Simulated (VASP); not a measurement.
Crystal: NaH.

```xyz
8
Lattice="1.7220 3.0046 -0.0491 -5.3694 3.1219 0.0435 -0.0463 -2.0745 6.0575" Properties=species:S:1:pos:R:3 pbc="T T T"
Na    0.0515   -0.0589    4.3465
Na   -1.9336    2.8781    4.3028
Na   -0.1460    2.0389    1.3095
Na   -3.5959    2.0020    1.4113
H     0.0037   -0.0069    0.4351
H    -1.8391    3.1925    0.2469
H    -0.0335    2.0885    3.3053
H    -3.6311    2.0384    3.4683
```

```yaml
Program: VASP 6.6.1
Task: relaxation of cell and atoms
Functional: PBE
Potentials_or_basis: VASP PAW PBE potentials, release 64 (Na_pv, H)
Cutoff: 600 eV
k_mesh: 4 × 2 × 4
Occupations: gaussian, width 0.1 eV
Spin: no spin polarisation
```

At the start: pressure 0.9 GPa; volume 16.24 Å³/atom.

Q: Where does the relaxation end?

A: Over 54 steps the energy falls by 55.9 meV/atom and the volume is 17.51 Å³/atom (+7.9 %); space group P1 (No. 1, to 0.1 Å) before, P6_3mc (No. 186, to 0.1 Å).

Step by step:
| step | energy change (eV) | largest force (eV/Å) | pressure (GPa) | volume (Å³) |
| --- | --- | --- | --- | --- |
| 1 | 0.0000 | 0.5118 | 0.88 | 129.88 |
| 3 | -0.1227 | 0.1523 | -0.37 | 136.48 |
| 5 | -0.1347 | 0.1339 | -0.32 | 135.65 |
| 7 | -0.1489 | 0.0959 | 0.08 | 132.54 |
| 9 | -0.1591 | 0.0923 | -0.05 | 132.92 |
| 11 | -0.1606 | 0.0951 | -0.11 | 133.12 |
| 13 | -0.1717 | 0.0777 | 0.00 | 131.84 |
| 15 | -0.1745 | 0.0923 | 0.11 | 131.00 |
| 17 | -0.1930 | 0.1229 | -0.04 | 132.60 |
| 19 | -0.1993 | 0.1311 | -0.11 | 133.14 |
| 21 | -0.2090 | 0.0752 | 0.02 | 132.59 |
| 23 | -0.2162 | 0.0525 | 0.10 | 132.48 |
| 25 | -0.2219 | 0.0352 | -0.07 | 133.98 |
| 27 | -0.2271 | 0.0439 | 0.07 | 133.56 |
| 29 | -0.2317 | 0.0551 | 0.22 | 133.07 |
| 31 | -0.2351 | 0.1155 | -0.06 | 136.02 |
| 33 | -0.2407 | 0.0869 | -0.02 | 135.82 |
| 35 | -0.2714 | 0.1860 | -0.34 | 141.07 |
| 37 | -0.2919 | 0.1892 | -0.29 | 141.40 |
| 39 | -0.3221 | 0.1626 | -0.12 | 140.64 |
| 41 | -0.3465 | 0.1175 | 0.42 | 136.82 |
| 43 | -0.3812 | 0.1372 | -0.11 | 141.54 |
| 45 | -0.4014 | 0.1240 | -0.25 | 142.41 |
| 47 | -0.4312 | 0.0727 | 0.04 | 140.22 |
| 49 | -0.4415 | 0.0434 | -0.04 | 140.75 |
| 51 | -0.4458 | 0.0272 | -0.01 | 140.32 |
| 53 | -0.4462 | 0.0261 | 0.05 | 139.67 |
| 54 | -0.4472 | 0.0145 | -0.01 | 140.08 |

Final structure:
```xyz
8
Lattice="1.9081 3.1855 0.5255 -5.7025 3.2360 0.5372 0.0064 -0.9615 5.5963" Properties=species:S:1:pos:R:3 pbc="T T T"
Na    0.0018    0.1550    3.9857
Na   -1.8991    3.3563    4.5145
Na    0.0128    2.8036    1.5493
Na   -3.7979    2.8251    1.5482
H     0.0129    0.7485    0.6421
H    -1.8886    3.9482    1.1752
H     0.0073    2.3973    3.7949
H    -3.8084    2.4114    3.7965
```

Caveat: the k points lie up to 0.48 Å⁻¹ apart in the final cell.

Timing: the PBE cell relaxation behind this (8 atoms in its input) took 14 min of wall time on one MPI rank of Intel Xeon 6975P-C (Granite Rapids). Command: `mpirun -np 1 vasp_std > vasp.out`. The host was shared, so the time is rough.
